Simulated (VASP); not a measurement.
Input of a VASP 6.6.1 run:

The input INCAR:

```
SYSTEM = B16H3N17
  ALGO = Normal
  EDIFF = 1E-6
  ENCUT = 520
  GGA = PE
  GGA_COMPAT = .False.
  ISIF = 2
  ISMEAR = 0
  LASPH = .True.
  LCHARG = .False.
  LREAL = Auto
  LWAVE = .False.
  NBANDS = 92
  NELM = 120
  NELMDL = -8
  PREC = Accurate
  SIGMA = 0.02
```

Contents of KPOINTS:

```
k-points
0
Gamma
  1 1 1
  0 0 0
```

The input POSCAR:

```
B16H3N17
1.0
   10.0400000000      0.0000000000      0.0000000000
   -5.0200000000      8.6948950000      0.0000000000
    0.0000000000      0.0000000000     12.0000000000
B N H
16 17 3
Direct
   -0.0071067720     -0.0049884444      0.0617249167
   -0.0071412389      0.2449495940      0.0615905833
   -0.0070947086      0.4949444473      0.0616057500
   -0.0070510158      0.7450047413      0.0617385833
    0.2430607717     -0.0049718829      0.0621276667
    0.2429145766      0.2449709858      0.0617718333
    0.2429210607      0.4950006872      0.0616810833
    0.2430893384      0.7450882386      0.0619200000
    0.4930095279     -0.0050201871      0.0626594167
    0.4928792205      0.2448327438      0.0620473333
    0.4928742410      0.4949715897      0.0617470833
    0.4928779693      0.7451214765      0.0619394167
    0.7427544663     -0.0049611870      0.0617572500
    0.7427726676      0.2447646579      0.0616271667
    0.7428574856      0.4949006285      0.0616874167
    0.7428476099      0.7450280883      0.0617110000
    0.1595769815      0.0783149193      0.0618750000
    0.1595722745      0.3283098876      0.0616134167
    0.1595737366      0.5783092263      0.0617131667
    0.1595748868      0.8283143155      0.0620388333
    0.4095731862      0.0783073286      0.0621651667
    0.4095677173      0.3283035620      0.0618549167
    0.4095679815      0.5783162419      0.0618091667
    0.4095508729      0.8282874031      0.0616945833
    0.6596176105      0.0783437868      0.0610589167
    0.6595690019      0.3283071273      0.0618194167
    0.6595638689      0.5783106064      0.0617172500
    0.6595676283      0.8283167307      0.0618014167
    0.9095678295      0.0783143442      0.0616736667
    0.9095737839      0.3283101176      0.0615659167
    0.9095703318      0.5783111814      0.0616475000
    0.9095703863      0.8283162706      0.0617212500
    0.5248533666      0.9841451794      0.3690515833
    0.5633213670      0.9146014989      0.4000076667
    0.5888433461      1.0882119911      0.4073295833
    0.4151859029      0.9404618457      0.3981705833
```

Potentials or basis: VASP PAW PBE potentials, release 64 (B, N, H).

Launch:

```sh
$ cat potpaw_PBE.64/B/POTCAR potpaw_PBE.64/N/POTCAR potpaw_PBE.64/H/POTCAR > POTCAR
$ mpirun -np 1 vasp_gam > vasp.out
```

Predict the largest force.

0.060 eV/Å.

What does it give for the band gap on the k mesh?

4.91 eV.

Forces on the atoms (eV/Å):
```
B    0.001  0.003  0.005
B    0.001  0.001  0.003
B    0.002  0.001  0.005
B    0.002  0.002  0.006
B    0.002  0.002 -0.002
B    0.000  0.000  0.002
B    0.000  0.001  0.003
B    0.000  0.002 -0.003
B   -0.003  0.000 -0.004
B   -0.001 -0.002  0.001
B   -0.001 -0.001  0.005
B   -0.002  0.001 -0.003
B    0.001  0.001 -0.009
B    0.000  0.001 -0.003
B    0.000  0.000  0.003
B    0.000  0.001  0.003
N   -0.001 -0.002  0.001
N   -0.001 -0.001  0.001
N   -0.001  0.000  0.001
N   -0.001 -0.002  0.000
N    0.000  0.000 -0.005
N    0.001  0.001  0.000
N    0.001  0.000  0.001
N    0.001 -0.002 -0.005
N    0.001  0.000 -0.001
N    0.001  0.000  0.000
N    0.001  0.000 -0.001
N    0.000 -0.001  0.003
N   -0.001 -0.002  0.002
N   -0.001 -0.001  0.000
N   -0.001 -0.001 -0.002
N   -0.001 -0.002 -0.002
N    0.005 -0.004  0.059
H    0.005 -0.004 -0.025
H   -0.001  0.011 -0.022
H   -0.011 -0.003 -0.019
```

Caveat: the k points lie up to 0.72 Å⁻¹ apart; there is no dipole correction, which matters where the two faces differ.

The PBE single point behind this (36 atoms in its input) needed 10 min on one MPI rank of Intel Xeon 8259CL. The host was shared with other jobs, which can slow a run.
